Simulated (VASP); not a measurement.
# Mg in VASP: single point with PBE

Aim: the single point of Mg with PBE.

Everything below comes from runs of VASP 6.6.1. Logs are shortened: lines on timing, memory, paths and dates and some standing lists are left out, and cuts for length are marked.

### Step 1. The cell of the first run

The cell holds a sublattice, 3 atoms: a = 4.276 Å, b = 4.276 Å, c = 4.276 Å, α = 90.00°, β = 90.00°, γ = 90.00°.

### Step 2. Single point, PBE

File INCAR:

```
PREC = Accurate ; ENCUT = 520
EDIFF = 1E-6 ; ISMEAR = 0
SIGMA = 0.1 ; LREAL = False
LASPH = True ; NELM = 120
ALGO = Normal ; ISIF = 2
LWAVE = False ; LCHARG = True
GGA = PE ; LELF = True
LVHAR = True ; NBANDS = 10
GGA_COMPAT = False
```

File KPOINTS:

```
Automatic mesh
0
Gamma
  8 8 8
```

File POSCAR:

```
Mg
1.0
    4.2755173300      0.0000000000      0.0000000000
    0.0000000000      4.2755173300      0.0000000000
    0.0000000000      0.0000000000      4.2755173300
Mg
3
Direct
    0.5000000000      0.5000000000      0.0000000000
    0.5000000000      0.0000000000      0.5000000000
    0.0000000000      0.5000000000      0.5000000000
```

Potentials or basis: VASP PAW PBE potentials, release 64 (Mg).

Started as:

```
$ cat potpaw_PBE.64/Mg/POTCAR > POTCAR
$ mpirun -np 1 vasp_std > vasp.out
```

OUTCAR:

```text
PREC = Accurate
   ENCUT = 520
   EDIFF = 1E-6
   ISMEAR = 0
   LREAL = False
   LASPH = True
   NELM = 120
   ISIF = 2
   GGA = PE

 ion  position               nearest neighbor table
   1  0.500  0.500  0.000-   2 3.02   3 3.02   2 3.02   3 3.02   2 3.02   2 3.02   3 3.02   3 3.02

   2  0.500  0.000  0.500-   1 3.02   3 3.02   1 3.02   1 3.02   3 3.02   1 3.02   3 3.02   3 3.02

   3  0.000  0.500  0.500-   1 3.02   2 3.02   1 3.02   2 3.02   1 3.02   2 3.02   1 3.02   2 3.02

  LATTYP: Found a simple cubic cell.
 ALAT       =     4.2755173300

  Lattice vectors:

 A1 = (   4.2755173300,   0.0000000000,   0.0000000000)
 A2 = (   0.0000000000,   4.2755173300,   0.0000000000)
 A3 = (   0.0000000000,   0.0000000000,   4.2755173300)

Analysis of symmetry for initial positions (statically):
=====================================================================
 Subroutine PRICEL returns:
 Original cell was already a primitive cell.

 Routine SETGRP: Setting up the symmetry group for a
 simple cubic supercell.

 Subroutine GETGRP returns: Found 48 space group operations
 (whereof 48 operations were pure point group operations)
 out of a pool of 48 trial point group operations.

The static configuration has the point symmetry O_h .

Analysis of symmetry for dynamics (positions and initial velocities):
=====================================================================
 Subroutine PRICEL returns:
 Original cell was already a primitive cell.

 Routine SETGRP: Setting up the symmetry group for a
 simple cubic supercell.

 Subroutine GETGRP returns: Found 48 space group operations
 (whereof 48 operations were pure point group operations)
 out of a pool of 48 trial point group operations.

The dynamic configuration has the point symmetry O_h .

 Subroutine INISYM returns: Found 48 space group operations
 (whereof 48 operations are pure point group operations),
 and found     1 'primitive' translations

----------------------------------------------------------------------------------------

                                     Primitive cell

  volume of cell :      78.1567

  direct lattice vectors                    reciprocal lattice vectors
     4.275517330  0.000000000  0.000000000     0.233889825  0.000000000  0.000000000
     0.000000000  4.275517330  0.000000000     0.000000000  0.233889825  0.000000000
     0.000000000  0.000000000  4.275517330     0.000000000  0.000000000  0.233889825

  length of vectors
     4.275517330  4.275517330  4.275517330     0.233889825  0.233889825  0.233889825

  position of ions in fractional coordinates (direct lattice)
     0.500000000  0.500000000  0.000000000
     0.500000000  0.000000000  0.500000000
     0.000000000  0.500000000  0.500000000

  ion indices of the primitive-cell ions
   primitive index   ion index
                 1           1
                 2           2
                 3           3

----------------------------------------------------------------------------------------

 KPOINTS: Automatic mesh

Automatic generation of k-mesh.
 Grid dimensions read from file:
 generate k-points for:    8    8    8

 Generating k-lattice:

  Cartesian coordinates                     Fractional coordinates (reciprocal lattice)
     0.029236228  0.000000000  0.000000000     0.125000000  0.000000000  0.000000000
     0.000000000  0.029236228  0.000000000     0.000000000  0.125000000  0.000000000
     0.000000000  0.000000000  0.029236228     0.000000000  0.000000000  0.125000000

  Length of vectors
     0.029236228  0.029236228  0.029236228

  Shift w.r.t. Gamma in fractional coordinates (k-lattice)
     0.000000000  0.000000000  0.000000000

 Subroutine IBZKPT returns following result:
 ===========================================

 Found     35 irreducible k-points:

 Following reciprocal coordinates:
            Coordinates               Weight
  0.000000  0.000000  0.000000      1.000000
  0.125000  0.000000  0.000000      6.000000
  0.250000  0.000000  0.000000      6.000000
  0.375000  0.000000  0.000000      6.000000
  0.500000  0.000000  0.000000      3.000000
  0.125000  0.125000  0.000000     12.000000
[... 16 lines left out ...]
  0.375000  0.375000  0.125000     24.000000
  0.500000  0.375000  0.125000     24.000000
 [... further k-points ...]
   k-points           NKPTS =     35   k-points in BZ     NKDIM =     35   number of bands    NBANDS=     10
   number of dos      NEDOS =    301   number of ions     NIONS =      3
   total plane-waves  NPLWV =  32768
   dimension x,y,z NGX =    32 NGY =   32 NGZ =   32
   dimension x,y,z NGXF=    64 NGYF=   64 NGZF=   64
   ions per type =               3
   NGX,Y,Z   is equivalent  to a cutoff of  12.44, 12.44, 12.44 a.u.
   NGXF,Y,Z  is equivalent  to a cutoff of  24.89, 24.89, 24.89 a.u.
 SYSTEM =  unknown system
   PREC   = accura    normal or accurate (medium, high low for compatibility)
   ISTART =      0    job   : 0-new  1-cont  2-samecut
   ICHARG =      2    charge: 1-file 2-atom 10-const
   ISPIN  =      1    spin polarized calculation?
   LNONCOLLINEAR =      F non collinear calculations
   LSORBIT =      F    spin-orbit coupling
   LASPH  =      T    aspherical Exc in radial PAW
   ENCUT  =  520.0 eV  38.22 Ry    6.18 a.u.   7.95  7.95  7.95*2*pi/ulx,y,z
   NELM   =    120;   NELMIN=  2; NELMDL= -5     # of ELM steps
   EDIFF  = 0.1E-05   stopping-criterion for ELM
   LREAL  =      F    real-space projection
[... 7 lines left out ...]
   TEBEG  =    0.0;   TEEND  =   0.0 temperature during run
   PSTRESS=    0.0 pullay stress
   NELECT =       6.0000    total number of electrons
   NUPDOWN=      -1.0000    fix difference up-down
   EMIN   =  10.00;   EMAX   =-10.00  energy-range for DOS
   EFERMI =   0.00;   METHOD = LEGACY
   ISMEAR =     0;   SIGMA  =   0.10  broadening in eV -4-tet -1-fermi 0-gaus
   EFERMI_NEDOS =   21; number of points for ismear=-14 and -15
   IALGO  =     38    algorithm
   IMIX   =      4    mixing-type and parameters
     AMIX     =   0.40;   BMIX     =  1.00
     AMIX_MAG =   1.60;   BMIX_MAG =  1.00
  volume/ion in A,a.u.               =      26.05       175.81
  Fermi-wavevector in a.u.,A,eV,Ry     =   0.695777  1.314827  6.586652  0.484105
  Thomas-Fermi vector in A             =   1.778643
   LORBIT       =      0    0 simple, 1 ext, 2 COOP (PROOUT), +10 PAW based schemes
   GGA     = PE    functional components
   LHFCALC =     F    Hartree Fock is set to
   AEXX    =    0.0000 exact exchange contribution
   IVDW    =     0    specifies the selected vdW correction
   LEPSILON=     F    determine dielectric tensor
   LRPA    =     F    only Hartree local field effects (RPA)
 non-spin polarized calculation
 Gauss-broadening in eV      SIGMA  =   0.10
  energy-cutoff  :      520.00
  volume of cell :       78.16
 maximum number of plane-waves:      2176
 NGX is ok and might be reduce to    32
   NGX = 15   NGY = 15   NGZ = 15

 number of electron       6.0000000 magnetization

 Free energy of the ion-electron system (eV)
  ---------------------------------------------------
  ext. energy  EPLUGINS =         0.00000000
  ---------------------------------------------------
  free energy    TOTEN  =        -3.55248304 eV

  energy without entropy =       -3.54649142  energy(sigma->0) =       -3.54948723

 E-fermi :   1.8334     XC(G=0):  -8.0098

 val. band max:        1.8101447276   @ k =   0.1250   0.1250   0.1250
 cond. band min:       1.8908901223   @ k =   0.5000   0.3750   0.3750
 fundamental gap:      0.0807453947
 Fermi energy:         1.8334324533

 k-point     1 :       0.0000    0.0000    0.0000
  band No.  band energies     occupation
      1      -4.5986      2.00000
      2       2.8422      0.00000
      3       2.8422      0.00000
      4       2.8422      0.00000
      5       4.0188      0.00000
      6       4.0188      0.00000
      7       4.1808      0.00000
      8       9.6871      0.00000
      9       9.6871      0.00000
     10       9.6871      0.00000

 k-point     2 :       0.1250    0.0000    0.0000
  band No.  band energies     occupation
      1      -4.4743      2.00000
      2       1.5608      1.99988
      3       2.9495      0.00000
      4       2.9495      0.00000
      5       4.1402      0.00000
      6       4.2210      0.00000
      7       5.5621      0.00000
      8       8.5227      0.00000
      9       8.5227      0.00000
     10       9.7942      0.00000

 k-point     3 :       0.2500    0.0000    0.0000
  band No.  band energies     occupation
      1      -4.1069      2.00000
      2       0.0345      2.00000
      3       3.2655      0.00000
      4       3.2655      0.00000
      5       4.4946      0.00000
      6       4.4973      0.00000
      7       7.1255      0.00000
      8       7.1255      0.00000
      9       7.6616      0.00000
     10       8.6073      0.00000

 k-point     4 :       0.3750    0.0000    0.0000
  band No.  band energies     occupation
      1      -3.5266      2.00000
      2      -1.2582      2.00000
      3       3.7524      0.00000
      4       3.7524      0.00000
      5       4.8549      0.00000
      6       5.0294      0.00000
      7       5.9671      0.00000
      8       5.9671      0.00000
      9       7.4646      0.00000
     10       8.4670      0.00000
[... 222 lines left out ...]
 k-point    22 :       0.5000    0.2500    0.1250
  band No.  band energies     occupation
      1      -2.4211      2.00000
      2      -1.4009      2.00000
      3       1.6036      1.99885
      4       2.5784      0.00000
      5       3.4831      0.00000
      6       4.5848      0.00000
      7       7.1791      0.00000
      8       7.6561      0.00000
      9       8.3174      0.00000
     10       8.7972      0.00000

 k-point    23 :       0.3750    0.3750    0.1250
  band No.  band energies     occupation
      1      -2.3375      2.00000
      2      -0.1462      2.00000
      3      -0.0884      2.00000
      4       2.0387      0.00370
      5       3.5972      0.00000
      6       5.5580      0.00000
      7       5.8274      0.00000
      8       7.7590      0.00000
      9       8.1648      0.00000
     10       9.3714      0.00000

 k-point    24 :       0.5000    0.3750    0.1250
  band No.  band energies     occupation
      1      -1.8399      2.00000
      2      -0.8496      2.00000
      3       0.3457      2.00000
      4       1.3678      2.00000
      5       4.0146      0.00000
      6       5.0260      0.00000
      7       6.0397      0.00000
      8       7.5972      0.00000
      9       8.2542      0.00000
     10       8.9749      0.00000

 [... further k-points ...]

------------------------ aborting loop because EDIFF is reached ----------------------------------------

  FORCE on cell =-STRESS in cart. coord.  units (eV):
  Direction    XX          YY          ZZ          XY          YZ          ZX
  --------------------------------------------------------------------------------------
  -------------------------------------------------------------------------------------
  Total        1.0818373      1.0818373      1.0818373     -0.0000000      0.0000000     -0.0000000
  in kB       22.1771898     22.1771898     22.1771898     -0.0000000      0.0000000     -0.0000000
  external PRESSURE =      22.1771898 kB  Pullay stress =       0.0000000 kB

 VOLUME and BASIS-vectors are now :
 -----------------------------------------------------------------------------
  energy-cutoff  :      520.00
  volume of cell :       78.16
      direct lattice vectors                 reciprocal lattice vectors
     4.275517330  0.000000000  0.000000000     0.233889825  0.000000000  0.000000000
     0.000000000  4.275517330  0.000000000     0.000000000  0.233889825  0.000000000
     0.000000000  0.000000000  4.275517330     0.000000000  0.000000000  0.233889825

 POSITION                                       TOTAL-FORCE (eV/Angst)
 -----------------------------------------------------------------------------------
      2.13776      2.13776      0.00000         0.000000      0.000000      0.000000
      2.13776      0.00000      2.13776         0.000000      0.000000      0.000000
      0.00000      2.13776      2.13776         0.000000      0.000000      0.000000
 -----------------------------------------------------------------------------------
    total drift:                                0.000000      0.000000      0.000000

  FREE ENERGIE OF THE ION-ELECTRON SYSTEM (eV)
  ---------------------------------------------------
  free  energy   TOTEN  =        -3.5524830396 eV

  energy  without entropy=       -3.5464914236  energy(sigma->0) =       -3.54948723
```

Run time: 29 s. Hardware: 1 thread of AMD EPYC 7R43 (Zen 3), shared host; peak memory 0.14 GiB.

What came out:

```yaml
Free_energy: -3.5525 eV
Pressure: 2.2 GPa
Band_gap_on_the_k_mesh: zero (bands 3 and 4 overlap by 3.54 eV)
```

Levels at points of the mesh, in eV from the Fermi level:
```
           k point  band 1  band 2  band 3  band 4  band 5  band 6
(0.00, 0.00, 0.00)   -6.43    1.01    1.01    1.01    2.19    2.19
(0.50, 0.00, 0.00)   -4.87   -3.82    2.29    2.29    3.21    3.54
(0.50, 0.50, 0.00)   -3.28   -2.35   -2.35   -1.25    3.63    4.65
(0.50, 0.50, 0.50)   -1.89   -0.57   -0.57   -0.57   -0.18   -0.18
```
